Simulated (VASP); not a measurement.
A run of VASP 6.6.1 is set up as follows.

Contents of INCAR:

```
PREC = Accurate
ENCUT = 400
EDIFF = 1E-6
ISMEAR = 0
SIGMA = 0.04
LREAL = F
LASPH = T
NELM = 200
ALGO = Normal
ISIF = 2
LWAVE = F
LCHARG = F
LNONCOLLINEAR = T
MAGMOM = 0 0 0 0 0 0 0 0 0
LORBIT = 11
LSORBIT = T
GGA_COMPAT = F
LORBMOM = T
LMAXMIX = 4
LDIPOL = T
IDIPOL = 3
DIPOL = 0.5 0.5 0.369
GGA = PS
NBANDS = 39
NELMDL = -8
```

Contents of KPOINTS:

```
regular mesh
0
Gamma
  12 12 1
```

POSCAR

```
Te2Mo
1.0
    3.4469948098      0.0000000000      0.0000000000
   -1.7234974049      2.9851850720      0.0000000000
    0.0000000000      0.0000000000     25.4600000000
Te Mo
2 1
Direct
    0.6666666667      0.3333333333      0.2975141563
    0.6666666667      0.3333333333      0.4398887272
    0.3333333333      0.6666666667      0.3686541795
```

Potentials or basis: VASP PAW PBE potentials, release 64 (Te, Mo_sv).

Run with:

```sh
$ cat potpaw_PBE.64/Te/POTCAR potpaw_PBE.64/Mo_sv/POTCAR > POTCAR
$ mpirun -np 1 vasp_ncl > vasp.out
```

Estimate the net moment.

0.00 μB per cell.

What does it give for the largest force?

0.182 eV/Å.

Moments on the atoms (μB; x, y, z):
```
Te  0.00 0.00 0.00
Te  0.00 0.00 0.00
Mo  0.00 0.00 0.00
```

Caveat: the PAW data sets were made with another functional, which shifts forces and pressure a little.

Time and hardware: the PBEsol single point with spin-orbit coupling behind this (3 atoms in its input) took 9.3 min of wall time on one MPI rank of Intel Xeon 6975P-C (Granite Rapids). The host was shared with other jobs, which can slow a run.
